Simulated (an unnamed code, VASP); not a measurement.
LaHg2 in VASP and in the unnamed code

```
CELL_PARAMETERS angstrom
4.94341 0.00000 0.00000
-2.47171 4.28112 0.00000
0.00000 0.00000 3.63779
ATOMIC_POSITIONS crystal
La 0.00000 0.00000 0.00000
Hg 0.33333 0.66667 0.45000
Hg 0.66667 0.33333 0.55000
```

Change from the starting cell: volume scaled by 0.99.

Alike in both runs: task single point; functional PBEsol; k mesh 10 × 10 × 11; occupations fermi-dirac, width 0.03 eV; no spin polarisation.

|  | VASP | unnamed code |
| --- | --- | --- |
| version | VASP 6.6.1 | unnamed code |
| potentials or method | VASP PAW PBE potentials, release 64 (La, Hg), cutoff 520 eV | all-electron LAPW, scalar-relativistic |

|  | VASP | unnamed code | unnamed code less VASP |
| --- | --- | --- | --- |
| pressure (GPa) | 0.1 | -0.1 | -0.21 |
| traceless stress, the component that is largest in VASP (GPa) | -1.22 | -1.10 | +0.127 |
| rms of the force components (eV/Å) | 0.133 | 0.139 | +0.0054 |

VASP's potentials were made for PBE, not for PBEsol. Atom by atom the forces differ by 0.005 eV/Å (rms over components). The unnamed code ran all-electron here, and VASP with PAW potentials.

Neither program's run includes spin-orbit coupling.

How long it took:

|  | VASP | unnamed code |
| --- | --- | --- |
| wall time | not given | 171 s |
| run on | 1 core | 1 thread |
| processor | Intel Xeon 6975P-C (Granite Rapids) | Intel Xeon Platinum 8259CL (Skylake/Cascade Lake) |
| launch command | `mpirun -np 1 vasp_std > vasp.out` | `dft run input.yaml --threads 1 --pin off --max-ram 4096MiB --backend cpu --events-out ev --progress --plain --runs-dir out` |

Each run was timed once on a shared host, so it is rough. A run may also have computed things that aren't shown. The unnamed code was a development build. These times show the scale of the cost.
